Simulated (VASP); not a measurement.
# Te2Pb (P1) in VASP: single point with PBE

Aim: the single point of Te2Pb with PBE.

All numbers are computed with VASP 6.6.1; they aren't measurements. Logs are shortened: lines on timing, memory, paths and dates and some standing lists are left out, and cuts for length are marked.

## (1) The cell of the first run

The typed cell holds 3 atoms: a = 5.369 Å, b = 5.369 Å, c = 5.369 Å, α = 60.00°, β = 60.00°, γ = 60.00°.

## (2) Single point, PBE

File INCAR:

```
PREC = Accurate
ENCUT = 520
EDIFF = 1E-7
ISMEAR = -1
SIGMA = 0.086
LREAL = False
LASPH = True
NELM = 100
ALGO = Normal
ISIF = 2
LWAVE = False
LCHARG = False
GGA = PE
NBANDS = 20
```

File KPOINTS:

```
regular mesh
0
Gamma
  4 4 4
```

File POSCAR:

```
Te2Pb
1.0
    0.0000000000      3.7966139269      3.7966139269
    3.7966139269      0.0000000000      3.7966139269
    3.7966139269      3.7966139269      0.0000000000
Pb Te
1 2
Direct
   -0.0159219508     -0.0132814400      0.0141772382
    0.2360693021      0.2710188657      0.2172496377
    0.7688996185      0.7784228412      0.7238673863
```

Potentials or basis: VASP PAW PBE potentials, release 64 (Pb_d, Te).

The run is started by

```console
> cat potpaw_PBE.64/Pb_d/POTCAR potpaw_PBE.64/Te/POTCAR > POTCAR
> mpirun -np 1 vasp_std > vasp.out
```

OUTCAR:

```text
PREC = Accurate
   ENCUT = 520
   EDIFF = 1E-7
   ISMEAR = -1
   LREAL = False
   LASPH = True
   NELM = 100
   ISIF = 2
   GGA = PE

 ion  position               nearest neighbor table
   1  0.984  0.987  0.014-   3 3.12   3 3.14   2 3.14   2 3.25   2 3.29   3 3.45   3 3.48   2 3.49

   2  0.236  0.271  0.217-   1 3.14   1 3.25   1 3.29   1 3.49   3 3.65   3 3.65
   3  0.769  0.778  0.724-   1 3.12   1 3.14   1 3.45   1 3.48   2 3.65   2 3.65

  LATTYP: Found a face centered cubic cell.
 ALAT       =     7.5932278538

  Lattice vectors:

 A1 = (   0.0000000000,   3.7966139269,   3.7966139269)
 A2 = (   3.7966139269,   0.0000000000,   3.7966139269)
 A3 = (   3.7966139269,   3.7966139269,   0.0000000000)

Analysis of symmetry for initial positions (statically):
=====================================================================
 Subroutine PRICEL returns:
 Original cell was already a primitive cell.

 Routine SETGRP: Setting up the symmetry group for a
 face centered cubic supercell.

 Subroutine GETGRP returns: Found  1 space group operations
 (whereof  1 operations were pure point group operations)
 out of a pool of 48 trial point group operations.

The static configuration has the point symmetry C_1 .

Analysis of symmetry for dynamics (positions and initial velocities):
=====================================================================
 Subroutine PRICEL returns:
 Original cell was already a primitive cell.

 Routine SETGRP: Setting up the symmetry group for a
 face centered cubic supercell.

 Subroutine GETGRP returns: Found  1 space group operations
 (whereof  1 operations were pure point group operations)
 out of a pool of 48 trial point group operations.

The dynamic configuration has the point symmetry C_1 .

 Subroutine INISYM returns: Found  1 space group operations
 (whereof  1 operations are pure point group operations),
 and found     1 'primitive' translations

----------------------------------------------------------------------------------------

                                     Primitive cell

  volume of cell :     109.4509

  direct lattice vectors                    reciprocal lattice vectors
     0.000000000  3.796613927  3.796613927    -0.131696298  0.131696298  0.131696298
     3.796613927  0.000000000  3.796613927     0.131696298 -0.131696298  0.131696298
     3.796613927  3.796613927  0.000000000     0.131696298  0.131696298 -0.131696298

  length of vectors
     5.369222907  5.369222907  5.369222907     0.228104680  0.228104680  0.228104680

  position of ions in fractional coordinates (direct lattice)
     0.984078049  0.986718560  0.014177238
     0.236069302  0.271018866  0.217249638
     0.768899619  0.778422841  0.723867386

  ion indices of the primitive-cell ions
   primitive index   ion index
                 1           1
                 2           2
                 3           3

----------------------------------------------------------------------------------------

 KPOINTS: regular mesh

Automatic generation of k-mesh.
 Grid dimensions read from file:
 generate k-points for:    4    4    4

 Generating k-lattice:

  Cartesian coordinates                     Fractional coordinates (reciprocal lattice)
    -0.032924075  0.032924075  0.032924075     0.250000000  0.000000000  0.000000000
     0.032924075 -0.032924075  0.032924075     0.000000000  0.250000000  0.000000000
     0.032924075  0.032924075 -0.032924075     0.000000000  0.000000000  0.250000000

  Length of vectors
     0.057026170  0.057026170  0.057026170

  Shift w.r.t. Gamma in fractional coordinates (k-lattice)
     0.000000000  0.000000000  0.000000000

 Subroutine IBZKPT returns following result:
 ===========================================

 Found     36 irreducible k-points:

 Following reciprocal coordinates:
            Coordinates               Weight
  0.000000  0.000000  0.000000      1.000000
  0.250000  0.000000  0.000000      2.000000
  0.000000  0.250000  0.000000      2.000000
  0.000000  0.000000  0.250000      2.000000
  0.250000  0.250000  0.250000      2.000000
  0.500000  0.000000  0.000000      1.000000
[... 16 lines left out ...]
  0.250000  0.500000  0.500000      2.000000
  0.500000  0.000000  0.250000      2.000000
 [... further k-points ...]
   k-points           NKPTS =     36   k-points in BZ     NKDIM =     36   number of bands    NBANDS=     20
   number of dos      NEDOS =    301   number of ions     NIONS =      3
   total plane-waves  NPLWV =  64000
   dimension x,y,z NGX =    40 NGY =   40 NGZ =   40
   dimension x,y,z NGXF=    80 NGYF=   80 NGZF=   80
   ions per type =               1   2
   NGX,Y,Z   is equivalent  to a cutoff of  12.39, 12.39, 12.39 a.u.
   NGXF,Y,Z  is equivalent  to a cutoff of  24.77, 24.77, 24.77 a.u.
 SYSTEM =  unknown system
   PREC   = accura    normal or accurate (medium, high low for compatibility)
   ISTART =      0    job   : 0-new  1-cont  2-samecut
   ICHARG =      2    charge: 1-file 2-atom 10-const
   ISPIN  =      1    spin polarized calculation?
   LNONCOLLINEAR =      F non collinear calculations
   LSORBIT =      F    spin-orbit coupling
   LASPH  =      T    aspherical Exc in radial PAW
   ENCUT  =  520.0 eV  38.22 Ry    6.18 a.u.   9.98  9.98  9.98*2*pi/ulx,y,z
   NELM   =    100;   NELMIN=  2; NELMDL= -5     # of ELM steps
   EDIFF  = 0.1E-06   stopping-criterion for ELM
   LREAL  =      F    real-space projection
   EDIFFG = 0.1E-05   stopping-criterion for IOM
   NSW    =      0    number of steps for IOM
   IBRION =     -1    ionic relax: 0-MD 1-quasi-New 2-CG
   NFREE  =      0    steps in history (QN), initial steepest desc. (CG)
   ISIF   =      2    stress and relaxation
   ISYM   =      2    0-nonsym 1-usesym 2-fastsym
   POTIM  = 0.5000    time-step for ionic-motion
   TEBEG  =    0.0;   TEEND  =   0.0 temperature during run
   PSTRESS=    0.0 pullay stress
   NELECT =      26.0000    total number of electrons
   NUPDOWN=      -1.0000    fix difference up-down
   EMIN   =  10.00;   EMAX   =-10.00  energy-range for DOS
   EFERMI =   0.00;   METHOD = LEGACY
   ISMEAR =    -1;   SIGMA  =   0.09  broadening in eV -4-tet -1-fermi 0-gaus
   EFERMI_NEDOS =   21; number of points for ismear=-14 and -15
   IALGO  =     38    algorithm
   IMIX   =      4    mixing-type and parameters
     AMIX     =   0.40;   BMIX     =  1.00
     AMIX_MAG =   1.60;   BMIX_MAG =  1.00
  volume/ion in A,a.u.               =      36.48       246.20
  Fermi-wavevector in a.u.,A,eV,Ry     =   1.013895  1.915983 13.986550  1.027982
  Thomas-Fermi vector in A             =   2.147090
   LORBIT       =      0    0 simple, 1 ext, 2 COOP (PROOUT), +10 PAW based schemes
   GGA     = PE    functional components
[... 5 lines left out ...]
 non-spin polarized calculation
  energy-cutoff  :      520.00
  volume of cell :      109.45
 maximum number of plane-waves:      2996
   NGX = 19   NGY = 19   NGZ = 19

 number of electron      26.0000001 magnetization

 Free energy of the ion-electron system (eV)
  ---------------------------------------------------
  ext. energy  EPLUGINS =         0.00000000
  ---------------------------------------------------
  free energy    TOTEN  =        -9.56586673 eV

  energy without entropy =       -9.48725443  energy(sigma->0) =       -9.52656058

 E-fermi :   4.7180     XC(G=0):  -8.8215

 val. band max:        4.7005002002   @ k =   0.2500   0.0000   0.0000
 cond. band min:       4.7452499404   @ k =   0.0000   0.2500   0.0000
 fundamental gap:      0.0447497402
 Fermi energy:         4.7180361254

 k-point     1 :       0.0000    0.0000    0.0000
  band No.  band energies     occupation
      1     -11.8589      2.00000
      2     -11.8549      2.00000
      3     -11.8484      2.00000
      4     -11.8230      2.00000
      5     -11.8193      2.00000
      6      -7.3737      2.00000
[... 12 lines left out ...]
     19       9.9753      0.00000
     20      10.2703      0.00000

 k-point     2 :       0.2500    0.0000    0.0000
  band No.  band energies     occupation
      1     -11.8603      2.00000
      2     -11.8534      2.00000
      3     -11.8499      2.00000
      4     -11.8229      2.00000
      5     -11.8194      2.00000
      6      -7.0277      2.00000
[... 12 lines left out ...]
     19      11.1621      0.00000
     20      11.6828      0.00000

 k-point     3 :       0.0000    0.2500    0.0000
  band No.  band energies     occupation
      1     -11.8622      2.00000
      2     -11.8537      2.00000
      3     -11.8474      2.00000
      4     -11.8228      2.00000
      5     -11.8191      2.00000
      6      -7.0123      2.00000
[... 12 lines left out ...]
     19      11.1926      0.00000
     20      11.5651      0.00000

 k-point     4 :       0.0000    0.0000    0.2500
  band No.  band energies     occupation
      1     -11.8622      2.00000
      2     -11.8541      2.00000
      3     -11.8466      2.00000
      4     -11.8227      2.00000
      5     -11.8191      2.00000
      6      -7.0117      2.00000
[... 12 lines left out ...]
     19      11.2078      0.00000
     20      11.5344      0.00000

 k-point     5 :       0.2500    0.2500    0.2500
  band No.  band energies     occupation
      1     -11.8647      2.00000
      2     -11.8509      2.00000
      3     -11.8454      2.00000
      4     -11.8229      2.00000
      5     -11.8196      2.00000
      6      -6.9992      2.00000
[... 12 lines left out ...]
     19      11.1864      0.00000
     20      11.5043      0.00000

 k-point     6 :       0.5000    0.0000    0.0000
  band No.  band energies     occupation
      1     -11.8645      2.00000
      2     -11.8509      2.00000
      3     -11.8502      2.00000
      4     -11.8226      2.00000
      5     -11.8194      2.00000
      6      -6.3497      2.00000
[... 12 lines left out ...]
     19      11.4549      0.00000
     20      11.8292      0.00000

 k-point     7 :       0.0000    0.5000    0.0000
  band No.  band energies     occupation
      1     -11.8676      2.00000
      2     -11.8514      2.00000
      3     -11.8463      2.00000
      4     -11.8222      2.00000
      5     -11.8186      2.00000
      6      -6.2129      2.00000
[... 12 lines left out ...]
     19      11.3527      0.00000
     20      11.7400      0.00000
[... 277 lines left out ...]
 k-point    20 :       0.5000    0.5000    0.2500
  band No.  band energies     occupation
      1     -11.8691      2.00000
      2     -11.8516      2.00000
      3     -11.8414      2.00000
      4     -11.8243      2.00000
      5     -11.8185      2.00000
      6      -6.2240      2.00000
[... 12 lines left out ...]
     19      11.7415      0.00000
     20      12.3534      0.00000

 k-point    21 :       0.0000    0.2500    0.5000
  band No.  band energies     occupation
      1     -11.8669      2.00000
      2     -11.8508      2.00000
      3     -11.8450      2.00000
      4     -11.8222      2.00000
      5     -11.8197      2.00000
      6      -6.2160      2.00000
[... 12 lines left out ...]
     19      11.8016      0.00000
     20      12.4948      0.00000

 k-point    22 :      -0.2500    0.2500   -0.2500
  band No.  band energies     occupation
      1     -11.8636      2.00000
      2     -11.8568      2.00000
      3     -11.8433      2.00000
      4     -11.8226      2.00000
      5     -11.8193      2.00000
      6      -6.2234      2.00000
[... 12 lines left out ...]
     19      12.0366      0.00000
     20      12.2759      0.00000

 k-point    23 :       0.2500    0.5000    0.5000
  band No.  band energies     occupation
      1     -11.8684      2.00000
      2     -11.8486      2.00000
      3     -11.8440      2.00000
      4     -11.8226      2.00000
      5     -11.8198      2.00000
      6      -6.1938      2.00000
[... 12 lines left out ...]
     19      11.6747      0.00000
     20      12.4265      0.00000

 k-point    24 :       0.5000    0.0000    0.2500
  band No.  band energies     occupation
      1     -11.8668      2.00000
      2     -11.8503      2.00000
      3     -11.8466      2.00000
      4     -11.8227      2.00000
      5     -11.8197      2.00000
      6      -6.2639      2.00000
[... 12 lines left out ...]
     19      11.7959      0.00000
     20      12.5188      0.00000

 [... further k-points ...]
[... 5 lines left out ...]
  --------------------------------------------------------------------------------------
  -------------------------------------------------------------------------------------
  Total        0.8720710      0.6829166      0.6312589      0.7420073      0.1228439      0.6454051
  in kB       12.7656562      9.9967534      9.2405709     10.8617415      1.7982281      9.4476468
  external PRESSURE =      10.6676601 kB  Pullay stress =       0.0000000 kB

 VOLUME and BASIS-vectors are now :
 -----------------------------------------------------------------------------
  energy-cutoff  :      520.00
  volume of cell :      109.45
      direct lattice vectors                 reciprocal lattice vectors
     0.000000000  3.796613927  3.796613927    -0.131696298  0.131696298  0.131696298
     3.796613927  0.000000000  3.796613927     0.131696298 -0.131696298  0.131696298
     3.796613927  3.796613927  0.000000000     0.131696298  0.131696298 -0.131696298

 POSITION                                       TOTAL-FORCE (eV/Angst)
 -----------------------------------------------------------------------------------
      3.80001      3.78999      7.48235         0.027867     -0.153624      0.401843
      1.85377      1.72108      1.92522         0.025408      0.232435     -0.024119
      5.70362      5.66746      5.87459        -0.053275     -0.078811     -0.377724
 -----------------------------------------------------------------------------------
    total drift:                               -0.000017      0.000247     -0.000083

  FREE ENERGIE OF THE ION-ELECTRON SYSTEM (eV)
  ---------------------------------------------------
  free  energy   TOTEN  =        -9.5658667299 eV

  energy  without entropy=       -9.4872544267  energy(sigma->0) =       -9.52656058
```

It took 47 s on 1 thread of AMD EPYC 9R45 (Zen 5), shared host; peak memory 0.24 GiB.

What came out:

* Free energy: -9.5659 eV
* Pressure: 1.1 GPa
* Largest force: 0.431 eV/Å
* Band gap on the k mesh: zero (band 13 reaches 5.46 eV, above the bottom of band 14 at 4.01 eV)

Forces on the atoms (eV/Å):
```
Pb   0.028 -0.154  0.402
Te   0.025  0.232 -0.024
Te  -0.053 -0.079 -0.378
```

Stress tensor (GPa, compression positive):
```
1.28 1.09 0.94
1.09 1.00 0.18
0.94 0.18 0.92
```

Caveat: spin-orbit coupling is left out, which moves the levels of the heavy elements.
